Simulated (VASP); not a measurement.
# Bi (P6/mmm) in VASP: a series of runs

The runs below take Bi through relaxation of cell and atoms, single point, with PBEsol.

Everything below comes from runs of VASP 6.6.1. Logs are shortened: lines on timing, memory, paths and dates and some standing lists are left out, and cuts for length are marked.

## 1. The cell of the first run

The structure is hexagonal, space group P6/mmm (No. 191). The conventional cell has a = 5.387 Å, b = 5.387 Å, c = 3.207 Å, α = 90.00°, β = 90.00°, γ = 120.00°. Within 4.2 Å of Bi (site symmetry 6/mmm) lie 14 Bi at 3.21 to 3.50 Å. Bi (site symmetry -6m2) has 11 Bi at 3.11 to 3.50 Å within 4.1 Å.

This isn't the form of Bi at room conditions, which is rhombohedral.

## 2. Relaxation of cell and atoms, PBEsol, target pressure 9.5 GPa, at which the enthalpy is minimised

File INCAR:

```
  PREC = Accurate
  ENCUT = 500
  EDIFF = 1E-7
  ISMEAR = -1
  SIGMA = 0.08
  LREAL = False
  LASPH = True
  NELM = 120
  ALGO = Normal
  ISIF = 3
  LWAVE = False
  LCHARG = False
  GGA = PS
  IBRION = 2
  NSW = 32
  EDIFFG = -0.005
  PSTRESS = 95.0
  GGA_COMPAT = False
  NELMIN = 4
```

File KPOINTS:

```
regular mesh
0
Gamma
  7 7 9
```

File POSCAR:

```
Bi
1.0
    5.3869631399      0.0000000000      0.0000000000
   -2.6934815700      4.6652469284      0.0000000000
    0.0000000000      0.0000000000      3.2066518776
Bi
3
Direct
    0.0000000000      0.0000000000      0.0000000000
    0.3333333333      0.6666666667      0.5000000000
    0.6666666667      0.3333333333      0.5000000000
```

Potentials or basis: VASP PAW PBE potentials, release 64 (Bi_d).

Run with:

```sh
$ cat potpaw_PBE.64/Bi_d/POTCAR > POTCAR
$ mpirun -np 1 vasp_std > vasp.out
```

OUTCAR:

```text
PREC = Accurate
   ENCUT = 500
   EDIFF = 1E-7
   ISMEAR = -1
   LREAL = False
   LASPH = True
   NELM = 120
   ISIF = 3
   GGA = PS
   IBRION = 2
   NSW = 32
   EDIFFG = -0.005
   PSTRESS = 95.0
   NELMIN = 4

 ion  position               nearest neighbor table
   1  0.000  0.000  0.000-   2 3.50   3 3.50   2 3.50   3 3.50   3 3.50   3 3.50   2 3.50   2 3.50
                             3 3.50   3 3.50   2 3.50   2 3.50
   2  0.333  0.667  0.500-   3 3.11   3 3.11   3 3.11   1 3.50   1 3.50   1 3.50   1 3.50   1 3.50
                             1 3.50
   3  0.667  0.333  0.500-   2 3.11   2 3.11   2 3.11   1 3.50   1 3.50   1 3.50   1 3.50   1 3.50
                             1 3.50

  LATTYP: Found a hexagonal cell.
 ALAT       =     5.3869631399
 C/A-ratio  =     0.5952615220

  Lattice vectors:

 A1 = (   5.3869631399,   0.0000000000,   0.0000000000)
 A2 = (  -2.6934815700,   4.6652469284,   0.0000000000)
 A3 = (   0.0000000000,   0.0000000000,   3.2066518776)

Analysis of symmetry for initial positions (statically):
=====================================================================
 Subroutine PRICEL returns:
 Original cell was already a primitive cell.

 Routine SETGRP: Setting up the symmetry group for a
 hexagonal supercell.

 Subroutine GETGRP returns: Found 24 space group operations
 (whereof 24 operations were pure point group operations)
 out of a pool of 24 trial point group operations.

The static configuration has the point symmetry D_6h.

Analysis of symmetry for dynamics (positions and initial velocities):
=====================================================================
 Subroutine PRICEL returns:
 Original cell was already a primitive cell.

 Routine SETGRP: Setting up the symmetry group for a
 hexagonal supercell.

 Subroutine GETGRP returns: Found 24 space group operations
 (whereof 24 operations were pure point group operations)
 out of a pool of 24 trial point group operations.

The dynamic configuration has the point symmetry D_6h.

 Subroutine INISYM returns: Found 24 space group operations
 (whereof 24 operations are pure point group operations),
 and found     1 'primitive' translations

----------------------------------------------------------------------------------------

                                     Primitive cell

  volume of cell :      80.5880

  direct lattice vectors                    reciprocal lattice vectors
     5.386963140  0.000000000  0.000000000     0.185633347  0.107175463  0.000000000
    -2.693481570  4.665246928  0.000000000     0.000000000  0.214350926  0.000000000
     0.000000000  0.000000000  3.206651878     0.000000000  0.000000000  0.311851750

  length of vectors
     5.386963140  5.386963140  3.206651878     0.214350926  0.214350926  0.311851750

  position of ions in fractional coordinates (direct lattice)
     0.000000000  0.000000000  0.000000000
     0.333333333  0.666666667  0.500000000
     0.666666667  0.333333333  0.500000000

  ion indices of the primitive-cell ions
   primitive index   ion index
                 1           1
                 2           2
                 3           3

----------------------------------------------------------------------------------------

 KPOINTS: regular mesh

Automatic generation of k-mesh.
 Grid dimensions read from file:
 generate k-points for:    7    7    9

 Generating k-lattice:

  Cartesian coordinates                     Fractional coordinates (reciprocal lattice)
     0.026519050  0.015310780  0.000000000     0.142857143  0.000000000  0.000000000
     0.000000000  0.030621561  0.000000000     0.000000000  0.142857143  0.000000000
     0.000000000  0.000000000  0.034650194     0.000000000  0.000000000  0.111111111

  Length of vectors
     0.030621561  0.030621561  0.034650194

  Shift w.r.t. Gamma in fractional coordinates (k-lattice)
     0.000000000  0.000000000  0.000000000

 Subroutine IBZKPT returns following result:
 ===========================================

 Found     40 irreducible k-points:

 Following reciprocal coordinates:
            Coordinates               Weight
  0.000000  0.000000  0.000000      1.000000
  0.142857  0.000000  0.000000      6.000000
  0.285714  0.000000  0.000000      6.000000
  0.428571  0.000000  0.000000      6.000000
  0.142857  0.142857  0.000000      6.000000
  0.285714  0.142857  0.000000     12.000000
[... 16 lines left out ...]
  0.428571  0.142857  0.222222     12.000000
  0.285714  0.285714  0.222222     12.000000
 [... further k-points ...]
   k-points           NKPTS =     40   k-points in BZ     NKDIM =     40   number of bands    NBANDS=     27
   number of dos      NEDOS =    301   number of ions     NIONS =      3
   total plane-waves  NPLWV =  38400
   dimension x,y,z NGX =    40 NGY =   40 NGZ =   24
   dimension x,y,z NGXF=    80 NGYF=   80 NGZF=   48
   ions per type =               3
   NGX,Y,Z   is equivalent  to a cutoff of  12.34, 12.34, 12.44 a.u.
   NGXF,Y,Z  is equivalent  to a cutoff of  24.69, 24.69, 24.89 a.u.
 SYSTEM =  unknown system
   PREC   = accura    normal or accurate (medium, high low for compatibility)
   ISTART =      0    job   : 0-new  1-cont  2-samecut
   ICHARG =      2    charge: 1-file 2-atom 10-const
   ISPIN  =      1    spin polarized calculation?
   LNONCOLLINEAR =      F non collinear calculations
   LSORBIT =      F    spin-orbit coupling
   LASPH  =      T    aspherical Exc in radial PAW
   ENCUT  =  500.0 eV  36.75 Ry    6.06 a.u.   9.82  9.82  5.85*2*pi/ulx,y,z
   NELM   =    120;   NELMIN=  4; NELMDL= -5     # of ELM steps
   EDIFF  = 0.1E-06   stopping-criterion for ELM
   LREAL  =      F    real-space projection
   EDIFFG = -.5E-02   stopping-criterion for IOM
   NSW    =     32    number of steps for IOM
   IBRION =      2    ionic relax: 0-MD 1-quasi-New 2-CG
   NFREE  =      1    steps in history (QN), initial steepest desc. (CG)
   ISIF   =      3    stress and relaxation
   ISYM   =      2    0-nonsym 1-usesym 2-fastsym
   POTIM  = 0.5000    time-step for ionic-motion
   TEBEG  =    0.0;   TEEND  =   0.0 temperature during run
   PSTRESS=   95.0 pullay stress
   NELECT =      45.0000    total number of electrons
   NUPDOWN=      -1.0000    fix difference up-down
   EMIN   =  10.00;   EMAX   =-10.00  energy-range for DOS
   EFERMI =   0.00;   METHOD = LEGACY
   ISMEAR =    -1;   SIGMA  =   0.08  broadening in eV -4-tet -1-fermi 0-gaus
   EFERMI_NEDOS =   21; number of points for ismear=-14 and -15
   IALGO  =     38    algorithm
   IMIX   =      4    mixing-type and parameters
     AMIX     =   0.40;   BMIX     =  1.00
     AMIX_MAG =   1.60;   BMIX_MAG =  1.00
  volume/ion in A,a.u.               =      26.86       181.28
  Fermi-wavevector in a.u.,A,eV,Ry     =   1.348100  2.547540 24.726878  1.817374
  Thomas-Fermi vector in A             =   2.475797
   LORBIT       =      0    0 simple, 1 ext, 2 COOP (PROOUT), +10 PAW based schemes
   GGA     = PS    functional components
   LHFCALC =     F    Hartree Fock is set to
   AEXX    =    0.0000 exact exchange contribution
   IVDW    =     0    specifies the selected vdW correction
   LEPSILON=     F    determine dielectric tensor
   LRPA    =     F    only Hartree local field effects (RPA)
 conjugate gradient relaxation of ions
 non-spin polarized calculation
  energy-cutoff  :      500.00
  volume of cell :       80.59
 maximum number of plane-waves:      2069
 NGX is ok and might be reduce to    40

--------------------------------------- Ionic step        1  -------------------------------------------

 number of electron      45.0000015 magnetization

 Free energy of the ion-electron system (eV)
  ---------------------------------------------------
  ext. energy  EPLUGINS =         0.00000000
  ---------------------------------------------------
  free energy    TOTEN  =       -12.35683587 eV

  energy without entropy =      -12.32341663  energy(sigma->0) =      -12.34012625

------------------------ aborting loop because EDIFF is reached ----------------------------------------

  FORCE on cell =-STRESS in cart. coord.  units (eV):
  Direction    XX          YY          ZZ          XY          YZ          ZX
  --------------------------------------------------------------------------------------
  -------------------------------------------------------------------------------------
  Total        4.7509402      4.7509402      4.7516423     -0.0000000      0.0000000      0.0000000
  in kB       94.4538563     94.4538563     94.4678149     -0.0000000      0.0000000      0.0000000
  external PRESSURE =      -0.5414909 kB  Pullay stress =      95.0000000 kB

 VOLUME and BASIS-vectors are now :
 -----------------------------------------------------------------------------
  energy-cutoff  :      500.00
  volume of cell :       80.59
      direct lattice vectors                 reciprocal lattice vectors
     5.386963140  0.000000000  0.000000000     0.185633347  0.107175463  0.000000000
    -2.693481570  4.665246928  0.000000000     0.000000000  0.214350926  0.000000000
     0.000000000  0.000000000  3.206651878     0.000000000  0.000000000  0.311851750
[... 48 lines left out ...]
  FREE ENERGIE OF THE ION-ELECTRON SYSTEM (eV)
  ---------------------------------------------------
  free  energy   TOTEN  =       -12.3505530516 eV

  energy  without entropy=      -12.3172130053  energy(sigma->0) =      -12.33388303

  enthalpy is  TOTEN    =        -7.5784182155 eV   P V=        4.7721348361

--------------------------------------- Ionic step        3  -------------------------------------------

 number of electron      45.0000015 magnetization

 Free energy of the ion-electron system (eV)
  ---------------------------------------------------
  ext. energy  EPLUGINS =         0.00000000
  ---------------------------------------------------
  free energy    TOTEN  =       -12.35415769 eV

  energy without entropy =      -12.32077240  energy(sigma->0) =      -12.33746504

 E-fermi :   9.7622     XC(G=0): -11.1549

 val. band max:        9.7575280342   @ k =   0.4286   0.0000   0.3333
 cond. band min:       9.7628147160   @ k =   0.1429   0.1429   0.3333
 fundamental gap:      0.0052866819
 Fermi energy:         9.7621785933

 k-point     1 :       0.0000    0.0000    0.0000
  band No.  band energies     occupation
      1     -13.5529      2.00000
      2     -13.3814      2.00000
      3     -13.3793      2.00000
      4     -13.3793      2.00000
      5     -13.3777      2.00000
      6     -13.2605      2.00000
[... 19 lines left out ...]
     26      15.8941      0.00000
     27      16.3794      0.00000
[... 667 lines left out ...]
      5     -13.2983      2.00000
      6     -13.2774      2.00000
[... 19 lines left out ...]
     26      12.8045      0.00000
     27      13.7327      0.00000

 [... further k-points ...]

------------------------ aborting loop because EDIFF is reached ----------------------------------------

  FORCE on cell =-STRESS in cart. coord.  units (eV):
  Direction    XX          YY          ZZ          XY          YZ          ZX
  --------------------------------------------------------------------------------------
  -------------------------------------------------------------------------------------
  Total        4.7760986      4.7760986      4.7778734     -0.0000000      0.0000000     -0.0000000
  in kB       95.0074334     95.0074334     95.0427390     -0.0000000      0.0000000     -0.0000000
  external PRESSURE =       0.0192019 kB  Pullay stress =      95.0000000 kB

 VOLUME and BASIS-vectors are now :
 -----------------------------------------------------------------------------
  energy-cutoff  :      500.00
  volume of cell :       80.54
      direct lattice vectors                 reciprocal lattice vectors
     5.385944976 -0.000000000  0.000000000     0.185668440  0.107195724  0.000000000
    -2.692972488  4.664365173  0.000000000     0.000000000  0.214391447 -0.000000000
    -0.000000000  0.000000000  3.206061294    -0.000000000 -0.000000000  0.311909196

 POSITION                                       TOTAL-FORCE (eV/Angst)
 -----------------------------------------------------------------------------------
      0.00000      0.00000      0.00000         0.000000     -0.000000      0.000000
     -0.00000      3.10958      1.60303        -0.000000      0.000000     -0.000000
      2.69297      1.55479      1.60303         0.000000     -0.000000      0.000000
 -----------------------------------------------------------------------------------
    total drift:                               -0.000000      0.000000      0.000000

  FREE ENERGIE OF THE ION-ELECTRON SYSTEM (eV)
  ---------------------------------------------------
  free  energy   TOTEN  =       -12.3541576904 eV

  energy  without entropy=      -12.3207723994  energy(sigma->0) =      -12.33746504

  enthalpy is  TOTEN    =        -7.5784328089 eV   P V=        4.7757248816

 reached required accuracy - stopping structural energy minimisation
```

Run time: 3.5 min. Hardware: 1 thread of Intel Xeon 8259CL, shared host; peak memory 0.22 GiB.

Results:

```yaml
Free_energy: -12.3542 eV
Relaxed_volume: 26.85 Å³/atom
Relaxed_cell: a = 5.386 Å, b = 5.386 Å, c = 3.206 Å, α = 90.00°, β = 90.00°, γ = 120.00°
Space_group_after_relaxing_to_0.1_Å: P6/mmm (No. 191)
Energy_change_on_relaxing_the_run_minimises_the_enthalpy: +0.9 meV/atom
Ionic_steps: 3
Pressure_after_relaxing: 9.5 GPa
Band_gap_on_the_k_mesh: zero (an odd number of electrons rules out a gap without spin polarisation)
```

Step by step:
```tsv
step	energy change (eV)	largest force (eV/Å)	pressure (GPa)	volume (Å³)
1	0.0000	0.0000	9.45	80.59
2	0.0063	0.0000	9.58	80.48
3	0.0027	0.0000	9.50	80.54
```

Final structure:
```
Bi
1.0
     5.38594    0.00000    0.00000
    -2.69297    4.66437    0.00000
     0.00000    0.00000    3.20606
Bi
3
Direct
  0.00000 0.00000 0.00000
  0.33333 0.66667 0.50000
  0.66667 0.33333 0.50000
```

Caveat: the cell is relaxed towards a set pressure, so the run minimises the enthalpy, not the energy; the PAW data sets were made with another functional, which shifts forces and pressure a little; spin-orbit coupling is left out, which moves the levels of the heavy elements.

(Continued in part 2 of 2.)

The gap in the log of VASP goes by the Fermi energy; the results here count the filled bands.